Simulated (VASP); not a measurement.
Set up this calculation in VASP 6.6.1, as the native input.

| Item | Value |
| --- | --- |
| Task | single point |
| Functional | revPBE |
| Potentials or basis | VASP PAW PBE potentials, release 64 (Co) |
| Cutoff | 520 eV |
| k mesh | 21 × 21 × 14 |
| Occupations | fermi-dirac, width 0.1 eV |
| Spin | no spin polarisation |
| Dipole correction | no |
| Further INCAR settings | ALGO = Normal; EDIFF = 1e-06; NBANDS = 16 |

The structure of Co lies in POSCAR:

```
Co
1.0
   -2.8515282095      2.4816426261      1.2041241903
    2.4816426261     -2.8515282095      1.2041241903
    2.0833443082      2.0833443082     -1.8815703136
Co
2
Direct
    0.9886644562      0.0113355438      1.0000000000
    0.7613355438      0.2386644562      0.5000000000
```

The input as run:

INCAR

```
SYSTEM = Co
ALGO = Normal
EDIFF = 1E-6
ENCUT = 520
GGA = RE
ISIF = 2
ISMEAR = -1
LASPH = .TRUE.
LCHARG = .FALSE.
LREAL = .FALSE.
LWAVE = .FALSE.
NBANDS = 16
NELM = 100
PREC = Accurate
SIGMA = 0.1
```

KPOINTS

```
k-points
0
G
  21 21 14
  0 0 0
```

Potentials or basis: VASP PAW PBE potentials, release 64 (Co).

Command:

```sh
$ cat potpaw_PBE.64/Co/POTCAR > POTCAR
$ mpirun -np 1 vasp_std > vasp.out
```

It gave:

```
Pressure               : -8.0 GPa
Largest force          : 0.078 eV/Å
Band gap on the k mesh : zero (bands 9 and 10 overlap by 1.14 eV)
```

Caveat: the cell stands under tension; the PAW data sets were made with another functional, which shifts forces and pressure a little; the run has no spin polarisation.

Run time: 12 min on 1 thread of Intel(R) Xeon(R) Platinum 8259CL CPU @ 2.50GHz (Skylake/Cascade Lake), with other jobs on the host, peak memory 0.61 GiB.
